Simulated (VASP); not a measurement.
# Al in VASP: single point with PBEsol

Aim: the single point of Al with PBEsol.

All numbers are computed with VASP 6.6.1; they aren't measurements. Logs are shortened: lines on timing, memory, paths and dates and some standing lists are left out, and cuts for length are marked.

### Step 1. The cell of the first run

The cell holds a slab with vacuum, 4 atoms: a = 2.926 Å, b = 2.926 Å, c = 35.886 Å, α = 90.00°, β = 90.00°, γ = 120.00°.

### Step 2. Single point, PBEsol

Contents of INCAR:

```
PREC = Accurate ; ENCUT = 400
EDIFF = 1E-6 ; ISMEAR = 1
SIGMA = 0.1 ; LREAL = False
LASPH = True ; NELM = 120
ALGO = Normal ; ISIF = 2
LWAVE = False ; LCHARG = False
LDIPOL = True ; IDIPOL = 3
DIPOL = 0.5 0.5 0.740 ; GGA = PS
NBANDS = 14 ; GGA_COMPAT = False
NELMDL = -8
```

Contents of KPOINTS:

```
Automatic mesh
0
Gamma
  15 15 1
```

Contents of POSCAR:

```
Al
1.0
    2.9261087288      0.0000000000      0.0000000000
   -1.4630543644      2.5340844934      0.0000000000
    0.0000000000      0.0000000000     35.8863935144
Al
4
Direct
    0.0000000000      0.0000000000      0.6427706929
    0.6666666667      0.3333333333      0.7075354984
    0.3333333333      0.6666666667      0.7721455750
    0.0000000000      0.0000000000      0.8367394032
```

Potentials or basis: VASP PAW PBE potentials, release 64 (Al).

Run with:

```sh
$ cat potpaw_PBE.64/Al/POTCAR > POTCAR
$ mpirun -np 1 vasp_std > vasp.out
```

OUTCAR:

```text
PREC = Accurate
   ENCUT = 400
   EDIFF = 1E-6
   ISMEAR = 1
   LREAL = False
   LASPH = True
   NELM = 120
   ISIF = 2
   GGA = PS
   NELMDL = -8

 ion  position               nearest neighbor table
   1  0.000  0.000  0.643-   2 2.87   2 2.87   2 2.87
   2  0.667  0.333  0.708-   3 2.87   3 2.87   3 2.87   1 2.87   1 2.87   1 2.87
   3  0.333  0.667  0.772-   4 2.87   4 2.87   4 2.87   2 2.87   2 2.87   2 2.87
   4  0.000  0.000  0.837-   3 2.87   3 2.87   3 2.87

  LATTYP: Found a hexagonal cell.
 ALAT       =     2.9261087288
 C/A-ratio  =    12.2642037055

  Lattice vectors:

 A1 = (   2.9261087288,   0.0000000000,   0.0000000000)
 A2 = (  -1.4630543644,   2.5340844934,   0.0000000000)
 A3 = (   0.0000000000,   0.0000000000,  35.8863935144)

Analysis of symmetry for initial positions (statically):
=====================================================================
 Subroutine PRICEL returns:
 Original cell was already a primitive cell.

 Routine SETGRP: Setting up the symmetry group for a
 hexagonal supercell.

 Subroutine GETGRP returns: Found  6 space group operations
 (whereof  6 operations were pure point group operations)
 out of a pool of 24 trial point group operations.

The static configuration has the point symmetry C_3v.

Analysis of symmetry for dynamics (positions and initial velocities):
=====================================================================
 Subroutine PRICEL returns:
 Original cell was already a primitive cell.

 Routine SETGRP: Setting up the symmetry group for a
 hexagonal supercell.

 Subroutine GETGRP returns: Found  6 space group operations
 (whereof  6 operations were pure point group operations)
 out of a pool of 24 trial point group operations.

The dynamic configuration has the point symmetry C_3v.

 Subroutine INISYM returns: Found  6 space group operations
 (whereof  6 operations are pure point group operations),
 and found     1 'primitive' translations

----------------------------------------------------------------------------------------

                                     Primitive cell

  volume of cell :     266.0979

  direct lattice vectors                    reciprocal lattice vectors
     2.926108729  0.000000000  0.000000000     0.341750800  0.197309917  0.000000000
    -1.463054364  2.534084493  0.000000000     0.000000000  0.394619833  0.000000000
     0.000000000  0.000000000 35.886393514     0.000000000  0.000000000  0.027865715

  length of vectors
     2.926108729  2.926108729 35.886393514     0.394619833  0.394619833  0.027865715

  position of ions in fractional coordinates (direct lattice)
     0.000000000  0.000000000  0.642770693
     0.666666667  0.333333333  0.707535498
     0.333333333  0.666666667  0.772145575
     0.000000000  0.000000000  0.836739403

  ion indices of the primitive-cell ions
   primitive index   ion index
                 1           1
                 2           2
                 3           3
                 4           4

----------------------------------------------------------------------------------------

 KPOINTS: Automatic mesh

Automatic generation of k-mesh.
 Grid dimensions read from file:
 generate k-points for:   15   15    1

 Generating k-lattice:

  Cartesian coordinates                     Fractional coordinates (reciprocal lattice)
     0.022783387  0.013153994  0.000000000     0.066666667  0.000000000  0.000000000
     0.000000000  0.026307989  0.000000000     0.000000000  0.066666667  0.000000000
     0.000000000  0.000000000  0.027865715     0.000000000  0.000000000  1.000000000

  Length of vectors
     0.026307989  0.026307989  0.027865715

  Shift w.r.t. Gamma in fractional coordinates (k-lattice)
     0.000000000  0.000000000  0.000000000

 Subroutine IBZKPT returns following result:
 ===========================================

 Found     27 irreducible k-points:

 Following reciprocal coordinates:
            Coordinates               Weight
  0.000000  0.000000  0.000000      1.000000
  0.066667  0.000000  0.000000      6.000000
  0.133333 -0.000000  0.000000      6.000000
  0.200000 -0.000000  0.000000      6.000000
  0.266667 -0.000000  0.000000      6.000000
  0.333333  0.000000  0.000000      6.000000
[... 16 lines left out ...]
  0.333333  0.200000  0.000000     12.000000
  0.400000  0.200000  0.000000      6.000000
 [... further k-points ...]
   k-points           NKPTS =     27   k-points in BZ     NKDIM =     27   number of bands    NBANDS=     14
   number of dos      NEDOS =    301   number of ions     NIONS =      4
   total plane-waves  NPLWV =  96000
   dimension x,y,z NGX =    20 NGY =   20 NGZ =  240
   dimension x,y,z NGXF=    40 NGYF=   40 NGZF=  480
   ions per type =               4
   NGX,Y,Z   is equivalent  to a cutoff of  11.36, 11.36, 11.12 a.u.
   NGXF,Y,Z  is equivalent  to a cutoff of  22.73, 22.73, 22.24 a.u.
 SYSTEM =  unknown system
   PREC   = accura    normal or accurate (medium, high low for compatibility)
   ISTART =      0    job   : 0-new  1-cont  2-samecut
   ICHARG =      2    charge: 1-file 2-atom 10-const
   ISPIN  =      1    spin polarized calculation?
   LNONCOLLINEAR =      F non collinear calculations
   LSORBIT =      F    spin-orbit coupling
   LASPH  =      T    aspherical Exc in radial PAW
   ENCUT  =  400.0 eV  29.40 Ry    5.42 a.u.   4.77  4.77 58.52*2*pi/ulx,y,z
   NELM   =    120;   NELMIN=  2; NELMDL= -8     # of ELM steps
   EDIFF  = 0.1E-05   stopping-criterion for ELM
   LREAL  =      F    real-space projection
   EDIFFG = 0.1E-04   stopping-criterion for IOM
   NSW    =      0    number of steps for IOM
   IBRION =     -1    ionic relax: 0-MD 1-quasi-New 2-CG
   NFREE  =      0    steps in history (QN), initial steepest desc. (CG)
   ISIF   =      2    stress and relaxation
   ISYM   =      2    0-nonsym 1-usesym 2-fastsym
   POTIM  = 0.5000    time-step for ionic-motion
   TEBEG  =    0.0;   TEEND  =   0.0 temperature during run
   PSTRESS=    0.0 pullay stress
   NELECT =      12.0000    total number of electrons
   NUPDOWN=      -1.0000    fix difference up-down
   EMIN   =  10.00;   EMAX   =-10.00  energy-range for DOS
   EFERMI =   0.00;   METHOD = LEGACY
   ISMEAR =     1;   SIGMA  =   0.10  broadening in eV -4-tet -1-fermi 0-gaus
   EFERMI_NEDOS =   21; number of points for ismear=-14 and -15
   IALGO  =     38    algorithm
   IMIX   =      4    mixing-type and parameters
     AMIX     =   0.40;   BMIX     =  1.00
     AMIX_MAG =   1.60;   BMIX_MAG =  1.00
  volume/ion in A,a.u.               =      66.52       448.93
  Fermi-wavevector in a.u.,A,eV,Ry     =   0.582713  1.101168  4.619920  0.339555
  Thomas-Fermi vector in A             =   1.627726
   LORBIT       =      0    0 simple, 1 ext, 2 COOP (PROOUT), +10 PAW based schemes
   GGA     = PS    functional components
   LHFCALC =     F    Hartree Fock is set to
   AEXX    =    0.0000 exact exchange contribution
   IVDW    =     0    specifies the selected vdW correction
   LEPSILON=     F    determine dielectric tensor
   LRPA    =     F    only Hartree local field effects (RPA)
 non-spin polarized calculation
 Methfessel and Paxton  Order N= 1 SIGMA  =   0.10
  energy-cutoff  :      400.00
  volume of cell :      266.10
 maximum number of plane-waves:      4880
 NGX is ok and might be reduce to    20

 dipolmoment           0.000000      0.000000     -0.000054 electrons x Angstroem

 number of electron      12.0000000 magnetization

 dipolmoment           0.000000      0.000000      0.000102 electrons x Angstroem

 Free energy of the ion-electron system (eV)
  ---------------------------------------------------
  ext. energy  EPLUGINS =         0.00000000
  ---------------------------------------------------
  free energy    TOTEN  =       -15.36473024 eV

  energy without entropy =      -15.36190949  energy(sigma->0) =      -15.36378999

 E-fermi :  -1.0194     XC(G=0):  -3.1345

 val. band max:       -1.0217884252   @ k =   0.4667   0.0667   0.0000
 cond. band min:      -1.0172274836   @ k =   0.4000   0.2000   0.0000
 fundamental gap:      0.0045609416
 Fermi energy:        -1.0193915635

 k-point     1 :       0.0000    0.0000    0.0000
  band No.  band energies     occupation
      1     -11.5352      2.00000
      2     -10.4772      2.00000
      3      -8.8165      2.00000
      4      -6.5683      2.00000
      5      -4.1499      2.00000
      6      -1.2565      2.00404
      7       1.2850      0.00000
      8       2.6452      0.00000
      9       3.0008      0.00000
     10       3.3350      0.00000
     11       3.3662      0.00000
     12       4.1656      0.00000
     13       4.2080      0.00000
     14       5.3442      0.00000

 k-point     2 :       0.0667    0.0000    0.0000
  band No.  band energies     occupation
      1     -11.4330      2.00000
      2     -10.3756      2.00000
      3      -8.7156      2.00000
      4      -6.4675      2.00000
      5      -4.0539      2.00000
      6      -1.1607      2.06254
      7       1.3803      0.00000
      8       2.7459      0.00000
      9       3.1041      0.00000
     10       3.4366      0.00000
     11       3.4689      0.00000
     12       4.2665      0.00000
     13       4.3079      0.00000
     14       5.4429      0.00000
[... 343 lines left out ...]
      1      -6.6102      2.00000
      2      -5.5850      2.00000
      3      -3.9991      2.00000
      4      -3.6918      2.00000
      5      -2.6878      2.00000
      6      -1.7069      2.00000
      7      -1.0339      1.24259
      8      -0.7839     -0.00432
      9       0.2486     -0.00000
     10       0.6646     -0.00000
     11       1.2990      0.00000
     12       1.9853      0.00000
     13       3.3644      0.00000
     14       3.6196      0.00000

 k-point    24 :       0.4000    0.2000    0.0000
  band No.  band energies     occupation
      1      -5.2499      2.00000
      2      -5.2208      2.00000
      3      -4.2558      2.00000
      4      -4.2177      2.00000
      5      -2.8240      2.00000
      6      -2.3157      2.00000
      7      -1.0172      0.96338
      8      -0.6311     -0.00000
      9      -0.0508     -0.00000
     10       0.4136     -0.00000
     11       1.6652      0.00000
     12       1.9464      0.00000
     13       2.1735      0.00000
     14       3.8935      0.00000

 [... further k-points ...]

------------------------ aborting loop because EDIFF is reached ----------------------------------------

 vacuum level on the upper side and lower side of the slab       (xc-potential included)        -0.006        -0.009

  FORCE on cell =-STRESS in cart. coord.  units (eV):
  Direction    XX          YY          ZZ          XY          YZ          ZX
  --------------------------------------------------------------------------------------
  -------------------------------------------------------------------------------------
  Total       -3.0365794     -3.0365794     -1.0725384      0.0000000      0.0000000      0.0000000
  in kB      -18.2832695    -18.2832695     -6.4577622      0.0000000      0.0000000      0.0000000
  external PRESSURE =     -14.3414337 kB  Pullay stress =       0.0000000 kB

 VOLUME and BASIS-vectors are now :
 -----------------------------------------------------------------------------
  energy-cutoff  :      400.00
  volume of cell :      266.10
      direct lattice vectors                 reciprocal lattice vectors
     2.926108729  0.000000000  0.000000000     0.341750800  0.197309917  0.000000000
    -1.463054364  2.534084493  0.000000000     0.000000000  0.394619833  0.000000000
     0.000000000  0.000000000 35.886393514     0.000000000  0.000000000  0.027865715

 POSITION                                       TOTAL-FORCE (eV/Angst)
 -----------------------------------------------------------------------------------
      0.00000      0.00000     23.06672         0.000000     -0.000000      0.133850
      1.46305      0.84469     25.39090        -0.000000     -0.000000      0.071849
     -0.00000      1.68939     27.70952         0.000000     -0.000000     -0.088073
      0.00000      0.00000     30.02756        -0.000000      0.000000     -0.117626
 -----------------------------------------------------------------------------------
    total drift:                               -0.000000     -0.000000      0.000000

  FREE ENERGIE OF THE ION-ELECTRON SYSTEM (eV)
  ---------------------------------------------------
  free  energy   TOTEN  =       -15.3647302439 eV

  energy  without entropy=      -15.3619094907  energy(sigma->0) =      -15.36378999

 vacuum level on the upper side and lower side of the slab         3.020         3.017
```

Run time: 2.2 min. Hardware: 1 thread of Intel Xeon 8481C, shared host; peak memory 0.3 GiB.

Results:

* Free energy: -15.3647 eV
* Largest force: 0.134 eV/Å
* Band gap on the k mesh: zero (bands 6 and 7 overlap by 1.91 eV)

Forces on the atoms (eV/Å):
```
Al   0.000  0.000  0.134
Al   0.000  0.000  0.072
Al   0.000  0.000 -0.088
Al   0.000  0.000 -0.118
```

Levels at points of the mesh, in eV from the Fermi level:
```
           k point  band 2  band 3  band 4  band 5  band 6  band 7  band 8  band 9  band 10  band 11
(0.00, 0.00, 0.00)   -9.46   -7.80   -5.55   -3.13   -0.24    2.30    3.66    4.02     4.35     4.39
```

Caveat: the PAW data sets were made with another functional, which shifts forces and pressure a little.
